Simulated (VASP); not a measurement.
Mo, 1 atom in the cell. The structure is tetragonal, space group I4/mmm (No. 139). The conventional cell has a = 3.142 Å, b = 3.142 Å, c = 2.985 Å, α = 90.00°, β = 90.00°, γ = 90.00°. Mo (site symmetry 4/mmm) has 14 Mo at 2.68 to 3.14 Å within 3.5 Å.  This cell differs from its parent crystal: strain -0.0500 x Voigt [1, 0, 0, 0, 0, 0].

* Program: VASP 6.6.1
* Task: single point
* Functional: PBEsol
* Potentials or basis: VASP PAW PBE potentials, release 64 (Mo_sv)
* Cutoff: 520 eV
* k mesh: 22 × 22 × 22
* Occupations: gaussian, width 0.15 eV
* Spin: no spin polarisation
* Dipole correction: no
* Further INCAR settings: ALGO = Fast; EDIFF = 1e-06; NBANDS = 13

Potentials or basis: VASP PAW PBE potentials, release 64 (Mo_sv).

Command:

```sh
$ cat potpaw_PBE.64/Mo_sv/POTCAR > POTCAR
$ mpirun -np 1 vasp_std > vasp.out
```

Hardware: 1 thread of AMD EPYC 9R45 96-Core Processor (Zen 5), on a shared host.

Q: Estimate the wall time of this run.

A: Run time: 62 s on 1 thread of AMD EPYC 9R45 96-Core Processor (Zen 5), with other jobs on the host, peak memory 0.22 GiB. Counts: scf iterations 12, k points 834.
